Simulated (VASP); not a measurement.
As: single point with PBE-based screened hybrid with 5 % exact exchange

Crystal: As.

```xyz
2
Lattice="2.7037 0.0000 0.0000 0.0000 2.7037 0.0000 0.0000 0.0000 5.4074" Properties=species:S:1:pos:R:3 pbc="T T T"
As    1.1288    1.3103    1.3138
As    1.5749    1.3934    4.0935
```

| Quantity | Value |
| --- | --- |
| Program | VASP 6.6.1 |
| Task | single point |
| Functional | PBE-based screened hybrid with 5 % exact exchange |
| Potentials or basis | VASP PAW PBE potentials, release 64 (As) |
| Cutoff | 520 eV |
| k mesh | 5 × 5 × 3 |
| Occupations | fermi-dirac, width 0.05 eV |
| Spin | no spin polarisation |

| Quantity | Value |
| --- | --- |
| Pressure | 1.5 GPa |
| Largest force | 0.268 eV/Å |
| Band gap on the k mesh | zero (bands 5 and 6 overlap by 6.70 eV) |

Forces on the atoms (eV/Å):
```
As   0.225  0.041 -0.139
As  -0.225 -0.041  0.139
```

Stress tensor (GPa, compression positive):
```
 5.72  0.21  0.64
 0.21  3.78  0.08
 0.64  0.08 -4.91
```

Levels at points of the mesh, in eV from the Fermi level:
```
           k point  band 1  band 2  band 3  band 4  band 5  band 6  band 7  band 8  band 9  band 10
(0.00, 0.00, 0.00)  -15.61  -12.41   -7.33    3.85    4.00    4.34    5.40    6.28    8.36     9.08
```

Wall time 11 min on 1 thread of AMD EPYC 7R13 Processor (Zen 3), on a shared host, peak memory 0.23 GiB.

Caveat: the k points lie up to 0.46 Å⁻¹ apart, too coarse for converged energies and pressures of a metal; the PAW data sets were made with another functional, which shifts forces and pressure a little.
